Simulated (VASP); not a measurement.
HCl: single point with LDA

Crystal: HCl.

```xyz
2
Lattice="-1.5876 1.5876 2.2505 1.5876 -1.5876 2.2505 1.5876 1.5876 -2.2505" Properties=species:S:1:pos:R:3 pbc="T T T"
H     0.0000    0.0000    3.0979
Cl    0.0000    0.0000    4.4099
```

```yaml
Program: VASP 6.6.1
Task: single point
Functional: LDA
Potentials_or_basis: VASP PAW LDA potentials, release 64 (H, Cl)
Cutoff: 500 eV
k_mesh: 10 × 10 × 10
Occupations: gaussian, width 0.01 eV
Spin: no spin polarisation
```

* Pressure: 11.6 GPa
* Largest force: 0.079 eV/Å
* Band gap on the k mesh: 2.61 eV (least direct gap 4.55 eV)

Forces in eV/Å, atoms in the order of the input:
```
H    0.000  0.000  0.079
Cl   0.000  0.000 -0.079
```

Stress tensor (GPa, compression positive):
```
11.83  0.00  0.00
 0.00 11.83  0.00
 0.00  0.00 11.14
```

Levels at points of the mesh, in eV from the valence-band top:
| k point | band 1 | band 2 | band 3 | band 4 | band 5 | band 6 | band 7 | band 8 |
| --- | --- | --- | --- | --- | --- | --- | --- | --- |
| (0.00, 0.00, 0.00) | -16.79 | -3.35 | 0.00 | 0.00 | 5.15 | 11.54 | 11.54 | 11.94 |
| (0.50, 0.00, 0.00) | -15.13 | -7.17 | -2.01 | -0.64 | 6.35 | 8.55 | 11.24 | 12.79 |
| (0.50, 0.50, 0.00) | -14.71 | -5.20 | -4.82 | -1.73 | 3.49 | 7.03 | 15.36 | 17.29 |
| (0.50, 0.50, 0.50) | -14.35 | -7.86 | -1.94 | -1.94 | 2.61 | 7.92 | 16.42 | 19.72 |

Run time: 19 s on 1 thread of Intel(R) Xeon(R) Processor (Emerald Rapids), with other jobs on the host, peak memory 0.13 GiB.

Caveat: the cell stands under pressure. A k mesh can miss the band edges.
